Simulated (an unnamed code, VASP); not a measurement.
**Ga27Sb26As: VASP beside the unnamed code**

```
Ga As Sb
1.0
     0.00000    9.17700    9.17700
     9.17700    0.00000    9.17700
     9.17700    9.17700    0.00000
Ga As Sb
27 1 26
Direct
  0.00407 0.00407 0.00407
  0.00407 0.00407 0.32113
  0.00005 0.00005 0.66662
  0.00407 0.32113 0.00407
  0.00056 0.33305 0.33305
  0.00056 0.33305 0.66666
  0.00005 0.66662 0.00005
  0.00056 0.66666 0.33305
  0.00005 0.66662 0.66662
  0.32113 0.00407 0.00407
  0.33305 0.00056 0.33305
  0.33305 0.00056 0.66666
  0.33305 0.33305 0.00056
  0.33333 0.33333 0.33333
  0.33305 0.33305 0.66666
  0.33305 0.66666 0.00056
  0.33305 0.66666 0.33305
  0.33381 0.66651 0.66651
  0.66662 0.00005 0.00005
  0.66666 0.00056 0.33305
  0.66662 0.00005 0.66662
  0.66666 0.33305 0.00056
  0.66666 0.33305 0.33305
  0.66651 0.33381 0.66651
  0.66662 0.66662 0.00005
  0.66651 0.66651 0.33381
  0.66651 0.66651 0.66651
  0.08333 0.08333 0.08333
  0.08310 0.08310 0.41483
  0.08310 0.08310 0.75231
  0.08310 0.41483 0.08310
  0.08323 0.41670 0.41670
  0.08310 0.41483 0.75231
  0.08310 0.75231 0.08310
  0.08310 0.75231 0.41483
  0.08359 0.74991 0.74991
  0.41483 0.08310 0.08310
  0.41670 0.08323 0.41670
  0.41483 0.08310 0.75231
  0.41670 0.41670 0.08323
  0.41670 0.41670 0.41670
  0.41641 0.41641 0.75026
  0.41483 0.75231 0.08310
  0.41641 0.75026 0.41641
  0.41641 0.75026 0.75026
  0.75231 0.08310 0.08310
  0.75231 0.08310 0.41483
  0.74991 0.08359 0.74991
  0.75231 0.41483 0.08310
  0.75026 0.41641 0.41641
  0.75026 0.41641 0.75026
  0.74991 0.74991 0.08359
  0.75026 0.75026 0.41641
  0.74991 0.74991 0.74991
```

Alike in both runs: functional PBE; k mesh 2 × 2 × 2; occupations fermi-dirac, width 0.01 eV; no spin polarisation.

The unnamed code relaxed the structure, and its values are those at the end. VASP's run is a single point on that final structure, the one shown.

|  | VASP | unnamed code |
| --- | --- | --- |
| version | VASP 6.6.1 | unnamed code |
| potentials or method | VASP PAW PBE potentials, release 64 (Ga_d, As, Sb) | plane-wave PAW, scalar-relativistic |
| plane-wave cutoff (eV) | 520 | 420 |
| valence electrons in the cell | 486 | 756 |

|  | VASP | unnamed code | unnamed code less VASP |
| --- | --- | --- | --- |
| pressure (GPa) | 2.1 | 2.0 | -0.08 |
| rms of the force components (eV/Å) | 0.005 | 0.005 | +0.0004 |

VASP's potentials hold 486 valence electrons a cell and the unnamed code's 756, so a difference there can come from the potentials and not from the codes. The unnamed code's warnings: stress scf threshold loose.

Spin-orbit coupling is off throughout.

Time and hardware:

|  | VASP | unnamed code |
| --- | --- | --- |
| wall time | not given | 279 s |
| run on | 1 MPI rank | 4 threads |
| processor | AMD EPYC 7R13 (Zen 3) | Arm Neoverse V2 |
| GPUs | 1 NVIDIA H100 GPU | none |
| launch command | `mpirun -np 1 vasp_std > vasp.out` | `dft run input.yaml --threads 4 --pin off --max-ram 10240MiB --backend cpu --events-out ev --progress --plain --runs-dir out` |

Each run was timed once on a host shared with other jobs, which can slow it. The unnamed code's time covers its whole relaxation, of 4 steps. The unnamed code was a development build.
